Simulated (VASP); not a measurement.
# CsBr (Fm-3m) in VASP: notebook, part 3 of 3

VASP 6.6.1. The steps go on from the part before.

### 7 Single point, revPBE

This run uses another cell than the first one, of 54.92 Å³/atom.

INCAR reads:

```
SYSTEM = CsBr
PREC = Accurate ; ENCUT = 500
EDIFF = 1E-6 ; ISMEAR = -1
SIGMA = 0.05 ; LREAL = .False.
LASPH = .True. ; NELM = 120
ALGO = Normal ; ISIF = 2
LWAVE = .False. ; LCHARG = .False.
GGA = RE ; NBANDS = 15
GGA_COMPAT = .False.
```

KPOINTS reads:

```
regular mesh
0
Gamma
  6 6 6
  0 0 0
```

POSCAR reads:

```
CsBr
1.0
    0.0000000000      3.8010649066      3.8010649066
    3.8010649066      0.0000000000      3.8010649066
    3.8010649066      3.8010649066      0.0000000000
Cs Br
1 1
Direct
    0.0000000000      0.0000000000      0.0000000000
    0.5000000000      0.5000000000      0.5000000000
```

Potentials or basis: VASP PAW PBE potentials, release 64 (Cs_sv, Br).

The run is started by

```sh
> cat potpaw_PBE.64/Cs_sv/POTCAR potpaw_PBE.64/Br/POTCAR > POTCAR
> mpirun -np 1 vasp_std > vasp.out
```

OUTCAR:

```text
SYSTEM = CsBr
   PREC = Accurate
   ENCUT = 500
   EDIFF = 1E-6
   ISMEAR = -1
   LREAL = .False.
   LASPH = .True.
   NELM = 120
   ISIF = 2
   GGA = RE

 ion  position               nearest neighbor table
   1  0.000  0.000  0.000-
   2  0.500  0.500  0.500-

  LATTYP: Found a face centered cubic cell.
 ALAT       =     7.6021298132

  Lattice vectors:

 A1 = (   0.0000000000,   3.8010649066,   3.8010649066)
 A2 = (   3.8010649066,   0.0000000000,   3.8010649066)
 A3 = (   3.8010649066,   3.8010649066,   0.0000000000)

Analysis of symmetry for initial positions (statically):
=====================================================================
 Subroutine PRICEL returns:
 Original cell was already a primitive cell.

 Routine SETGRP: Setting up the symmetry group for a
 face centered cubic supercell.

 Subroutine GETGRP returns: Found 48 space group operations
 (whereof 48 operations were pure point group operations)
 out of a pool of 48 trial point group operations.

The static configuration has the point symmetry O_h .

Analysis of symmetry for dynamics (positions and initial velocities):
=====================================================================
 Subroutine PRICEL returns:
 Original cell was already a primitive cell.

 Routine SETGRP: Setting up the symmetry group for a
 face centered cubic supercell.

 Subroutine GETGRP returns: Found 48 space group operations
 (whereof 48 operations were pure point group operations)
 out of a pool of 48 trial point group operations.

The dynamic configuration has the point symmetry O_h .

 Subroutine INISYM returns: Found 48 space group operations
 (whereof 48 operations are pure point group operations),
 and found     1 'primitive' translations

----------------------------------------------------------------------------------------

                                     Primitive cell

  volume of cell :     109.8363

  direct lattice vectors                    reciprocal lattice vectors
     0.000000000  3.801064907  3.801064907    -0.131542084  0.131542084  0.131542084
     3.801064907  0.000000000  3.801064907     0.131542084 -0.131542084  0.131542084
     3.801064907  3.801064907  0.000000000     0.131542084  0.131542084 -0.131542084

  length of vectors
     5.375517542  5.375517542  5.375517542     0.227837573  0.227837573  0.227837573

  position of ions in fractional coordinates (direct lattice)
     0.000000000  0.000000000  0.000000000
     0.500000000  0.500000000  0.500000000

  ion indices of the primitive-cell ions
   primitive index   ion index
                 1           1
                 2           2

----------------------------------------------------------------------------------------

 KPOINTS: regular mesh

Automatic generation of k-mesh.
 Grid dimensions read from file:
 generate k-points for:    6    6    6

 Generating k-lattice:

  Cartesian coordinates                     Fractional coordinates (reciprocal lattice)
    -0.021923681  0.021923681  0.021923681     0.166666667  0.000000000  0.000000000
     0.021923681 -0.021923681  0.021923681     0.000000000  0.166666667  0.000000000
     0.021923681  0.021923681 -0.021923681     0.000000000  0.000000000  0.166666667

  Length of vectors
     0.037972929  0.037972929  0.037972929

  Shift w.r.t. Gamma in fractional coordinates (k-lattice)
     0.000000000  0.000000000  0.000000000

 Subroutine IBZKPT returns following result:
 ===========================================

 Found     16 irreducible k-points:

 Following reciprocal coordinates:
            Coordinates               Weight
  0.000000  0.000000  0.000000      1.000000
  0.166667  0.000000  0.000000      8.000000
  0.333333  0.000000  0.000000      8.000000
  0.500000  0.000000  0.000000      4.000000
  0.166667  0.166667  0.000000      6.000000
  0.333333  0.166667  0.000000     24.000000
[... 8 lines left out ...]
 -0.333333  0.333333  0.166667     24.000000
 -0.333333  0.500000  0.166667     12.000000
   k-points           NKPTS =     16   k-points in BZ     NKDIM =     16   number of bands    NBANDS=     15
   number of dos      NEDOS =    301   number of ions     NIONS =      2
   total plane-waves  NPLWV =  64000
   dimension x,y,z NGX =    40 NGY =   40 NGZ =   40
   dimension x,y,z NGXF=    80 NGYF=   80 NGZF=   80
   ions per type =               1   1
   NGX,Y,Z   is equivalent  to a cutoff of  12.37, 12.37, 12.37 a.u.
   NGXF,Y,Z  is equivalent  to a cutoff of  24.74, 24.74, 24.74 a.u.
 SYSTEM =  CsBr
   PREC   = accura    normal or accurate (medium, high low for compatibility)
   ISTART =      0    job   : 0-new  1-cont  2-samecut
   ICHARG =      2    charge: 1-file 2-atom 10-const
   ISPIN  =      1    spin polarized calculation?
   LNONCOLLINEAR =      F non collinear calculations
   LSORBIT =      F    spin-orbit coupling
   LASPH  =      T    aspherical Exc in radial PAW
   ENCUT  =  500.0 eV  36.75 Ry    6.06 a.u.   9.80  9.80  9.80*2*pi/ulx,y,z
   NELM   =    120;   NELMIN=  2; NELMDL= -5     # of ELM steps
   EDIFF  = 0.1E-05   stopping-criterion for ELM
   LREAL  =      F    real-space projection
   EDIFFG = 0.1E-04   stopping-criterion for IOM
   NSW    =      0    number of steps for IOM
   IBRION =     -1    ionic relax: 0-MD 1-quasi-New 2-CG
   NFREE  =      0    steps in history (QN), initial steepest desc. (CG)
   ISIF   =      2    stress and relaxation
   ISYM   =      2    0-nonsym 1-usesym 2-fastsym
   POTIM  = 0.5000    time-step for ionic-motion
   TEBEG  =    0.0;   TEEND  =   0.0 temperature during run
   PSTRESS=    0.0 pullay stress
   NELECT =      16.0000    total number of electrons
   NUPDOWN=      -1.0000    fix difference up-down
   EMIN   =  10.00;   EMAX   =-10.00  energy-range for DOS
   EFERMI =   0.00;   METHOD = LEGACY
   ISMEAR =    -1;   SIGMA  =   0.05  broadening in eV -4-tet -1-fermi 0-gaus
   EFERMI_NEDOS =   21; number of points for ismear=-14 and -15
   IALGO  =     38    algorithm
   IMIX   =      4    mixing-type and parameters
     AMIX     =   0.40;   BMIX     =  1.00
     AMIX_MAG =   1.60;   BMIX_MAG =  1.00
  volume/ion in A,a.u.               =      54.92       370.61
  Fermi-wavevector in a.u.,A,eV,Ry     =   0.861389  1.627790 10.095411  0.741992
  Thomas-Fermi vector in A             =   1.979036
   LORBIT       =      0    0 simple, 1 ext, 2 COOP (PROOUT), +10 PAW based schemes
   GGA     = RE    functional components
   LHFCALC =     F    Hartree Fock is set to
   AEXX    =    0.0000 exact exchange contribution
   IVDW    =     0    specifies the selected vdW correction
   LEPSILON=     F    determine dielectric tensor
   LRPA    =     F    only Hartree local field effects (RPA)
 non-spin polarized calculation
  energy-cutoff  :      500.00
  volume of cell :      109.84
 maximum number of plane-waves:      2806
   NGX = 19   NGY = 19   NGZ = 19

 number of electron      16.0000002 magnetization

 Free energy of the ion-electron system (eV)
  ---------------------------------------------------
  ext. energy  EPLUGINS =         0.00000000
  ---------------------------------------------------
  free energy    TOTEN  =        -5.80866849 eV

  energy without entropy =       -5.80866849  energy(sigma->0) =       -5.80866849

 E-fermi :  -0.6762     XC(G=0):  -6.2663

 val. band max:       -1.8594086653   @ k =   0.0000   0.0000   0.0000
 cond. band min:       2.4876606443   @ k =   0.0000   0.0000   0.0000
 fundamental gap:      4.3470693096
 Fermi energy:        -0.6762253364

 k-point     1 :       0.0000    0.0000    0.0000
  band No.  band energies     occupation
      1     -21.5517      2.00000
      2     -13.7875      2.00000
      3      -8.3211      2.00000
      4      -8.3211      2.00000
      5      -8.3211      2.00000
      6      -1.8594      2.00000
      7      -1.8594      2.00000
      8      -1.8594      2.00000
      9       2.4877      0.00000
     10       4.6716      0.00000
     11       4.6716      0.00000
     12       4.6716      0.00000
     13       5.3030      0.00000
     14       5.3030      0.00000
[... 257 lines left out ...]
      2     -13.7850      2.00000
      3      -8.4663      2.00000
      4      -8.4153      2.00000
      5      -8.3480      2.00000
      6      -2.0964      2.00000
      7      -1.9968      2.00000
      8      -1.9453      2.00000
      9       4.0170      0.00000
     10       5.0932      0.00000
     11       5.3197      0.00000
     12       6.1184      0.00000
     13       6.6533      0.00000
     14       7.0999      0.00000
     15       8.0007      0.00000

------------------------ aborting loop because EDIFF is reached ----------------------------------------

  FORCE on cell =-STRESS in cart. coord.  units (eV):
  Direction    XX          YY          ZZ          XY          YZ          ZX
  --------------------------------------------------------------------------------------
  -------------------------------------------------------------------------------------
  Total        0.0081994      0.0081994      0.0081994     -0.0000000      0.0000000     -0.0000000
  in kB        0.1196040      0.1196040      0.1196040     -0.0000000      0.0000000     -0.0000000
  external PRESSURE =       0.1196040 kB  Pullay stress =       0.0000000 kB

 VOLUME and BASIS-vectors are now :
 -----------------------------------------------------------------------------
  energy-cutoff  :      500.00
  volume of cell :      109.84
      direct lattice vectors                 reciprocal lattice vectors
     0.000000000  3.801064907  3.801064907    -0.131542084  0.131542084  0.131542084
     3.801064907  0.000000000  3.801064907     0.131542084 -0.131542084  0.131542084
     3.801064907  3.801064907  0.000000000     0.131542084  0.131542084 -0.131542084

 POSITION                                       TOTAL-FORCE (eV/Angst)
 -----------------------------------------------------------------------------------
      0.00000      0.00000      0.00000         0.000000     -0.000000     -0.000000
      3.80106      3.80106      3.80106        -0.000000      0.000000      0.000000
 -----------------------------------------------------------------------------------
    total drift:                                0.000000     -0.000000      0.000000

  FREE ENERGIE OF THE ION-ELECTRON SYSTEM (eV)
  ---------------------------------------------------
  free  energy   TOTEN  =        -5.8086684865 eV

  energy  without entropy=       -5.8086684865  energy(sigma->0) =       -5.80866849
```

stdout:

```text
POSCAR found type information on POSCAR CsBr
 POSCAR found :  2 types and       2 ions
 scaLAPACK will be used
 -----------------------------------------------------------------------------
|                                                                             |
|                                                                             |
|     You enforced a specific xc type in the INCAR file but a different       |
|     I HOPE YOU KNOW WHAT YOU ARE DOING!                                     |
|                                                                             |
 -----------------------------------------------------------------------------

 LDA part: xc-table for (Slater+PW92), standard interpolation
 POSCAR, INCAR and KPOINTS ok, starting setup
 FFT: planning ... GRIDC
 FFT: planning ... GRID_SOFT
 FFT: planning ... GRID
 WAVECAR not read
 entering main loop
```

Wall time 28 s (1 thread of AMD EPYC 7R13 (Zen 3), shared host); peak memory 0.21 GiB.

Results:

```yaml
Free_energy: -5.8087 eV
Pressure: 0.0 GPa
Band_gap_on_the_k_mesh: 4.35 eV
```

Levels at points of the mesh, in eV from the valence-band top:
```tsv
k point	band 6	band 7	band 8	band 9	band 10	band 11
(0.00, 0.00, 0.00)	0.00	0.00	0.00	4.35	6.53	6.53
(0.50, 0.00, 0.00)	-0.53	-0.24	-0.24	6.60	6.83	7.91
(0.50, 0.50, 0.00)	-0.15	-0.05	-0.05	5.35	6.45	7.91
```

Caveat: the PAW data sets were made with another functional, which shifts forces and pressure a little; spin-orbit coupling is left out, which moves the levels of the heavy elements.

### 8 The runs side by side

| level | potentials or basis | cell | gap on the mesh (eV) | pressure (GPa) |
| --- | --- | --- | --- | --- |
| LDA | VASP PAW LDA potentials, release 64 (Cs_sv, Br) | a = 4.968 Å, angles 60.0°, 2 atoms | 4.24 | 0.1 |
| PBEsol | VASP PAW PBE potentials, release 64 (Cs_sv, Br) | a = 5.088 Å, angles 60.0°, 2 atoms | 4.32 | 0.0 |
| PBE | VASP PAW PBE potentials, release 64 (Cs_sv, Br) | a = 5.224 Å, angles 60.0°, 2 atoms | 4.26 | 0.0 |
| BLYP | VASP PAW PBE potentials, release 64 (Cs_sv, Br) | a = 5.346 Å, angles 60.0°, 2 atoms | 4.09 | 0.0 |
| RPBE | VASP PAW PBE potentials, release 64 (Cs_sv, Br) | a = 5.402 Å, angles 60.0°, 2 atoms | 4.30 | 0.0 |
| revPBE | VASP PAW PBE potentials, release 64 (Cs_sv, Br) | a = 5.376 Å, angles 60.0°, 2 atoms | 4.35 | 0.0 |

Alike in all rows: task single point; no spin polarisation; k mesh 6 × 6 × 6; cutoff (eV) 500; smearing fermi-dirac 0.05 eV.

Caveats: spin-orbit coupling is left out, which moves the levels of the heavy elements; the PAW data sets were made with another functional, which shifts forces and pressure a little (at least some runs).

Total energies depend on the potentials used, so only differences within one code and one set of settings carry meaning.
